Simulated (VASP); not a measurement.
Runs of VASP 6.6.1 on CSO. The structure is that of space group R3m (No. 160), or close to it. The cells are those of the table. 

```csv
cell,gap on the mesh (eV),pressure (GPa),largest force (eV/Å)
"a = 4.225 Å, angles 99.0°, 3 atoms",4.74,-2.3,0.70
"a = 4.262 Å, angles 101.2°, 3 atoms",5.19,(a),6.54
"a = 4.274 Å, angles 97.4°, 3 atoms",4.27,-10.1,5.51
"a = 4.117 Å, angles 98.9°, 3 atoms",(c),3.2,2.57
"a = 4.141 Å, angles 98.2°, 3 atoms",(b),-2.4,0.70
```

Alike in all rows: task single point; level LDA; potentials or basis VASP PAW LDA potentials, release 64 (C, S, O); no spin polarisation; k mesh 6 × 6 × 6; cutoff (eV) 600; smearing gaussian 0.05 eV.

Fill in the values left out.

(a) 9.1; (b) 4.69; (c) 4.90.

Caveats: forces of over 1 eV/Å act on the atoms, so gaps and moduli don't describe the material at rest (at least some runs); the stress differs along the axes, from -1 to 29 GPa (at least some runs); the stress differs along the axes, from -28 to -1 GPa (at least some runs); the stress differs along the axes, from -1 to 12 GPa (at least some runs).

A k mesh can miss the band edges.

Cost: 5 timed runs behind this (LDA single point; inputs of 3 atoms) took 18 to 45 s of wall time each (median 26 s), on one MPI rank of Intel Xeon (Emerald Rapids) or Intel Xeon 8481C. Launch command: `mpirun -np 1 vasp_std > vasp.out`. The hosts were shared with other jobs, which can slow a run.
